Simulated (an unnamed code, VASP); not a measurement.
Two plane-wave programs on Si

```
Si
1.0
     3.75227    0.00000    0.00000
    -1.87614    3.24956    0.00000
     0.00000    0.00000    6.45541
Si
4
Cartesian
  0.0000 2.1664 0.2529
  1.8761 1.0832 3.4807
  0.0000 2.1664 2.9748
  1.8761 1.0832 6.2025
```

Alike in both runs: task single point; functional LDA; k mesh 12 × 12 × 6; occupations gaussian, width 0.03 eV; no spin polarisation.

```csv
,VASP,unnamed code
version,VASP 6.6.1,unnamed code
potentials or method,"VASP PAW LDA potentials, release 64 (Si)","scalar-relativistic, plane waves, PAW"
plane-wave cutoff (eV),520,420
valence electrons in the cell,16,16
```

```tsv
	VASP	unnamed code	unnamed code less VASP
gap on the k mesh at the Fermi level (eV)	none	none	-
pressure (GPa)	4.6	4.5	-0.06
traceless stress, the component that is largest in VASP (GPa)	-13.88	-13.83	+0.059
rms of the force components (eV/Å)	1.284	1.281	-0.0024
```

The unnamed code warns that its potentials were made for another functional, while VASP's fit it. LDA's correlation is that of Perdew and Zunger in VASP and of Perdew and Wang (1992) in the unnamed code. Atom by atom the forces differ by 0.002 eV/Å (rms over components). A gap of «none» marks a metal or a gap that the smearing closes.

Time and hardware:

- unnamed code: 4.1 s of wall time on 2 threads of an Arm Neoverse N1, started by `dft run input.yaml --threads 2 --pin off --max-ram 4096MiB --backend cpu --events-out ev --progress --plain --runs-dir out`.

Each run was timed once on a shared host, so it is rough. A run may also have computed things that aren't shown. The unnamed code was a development build.
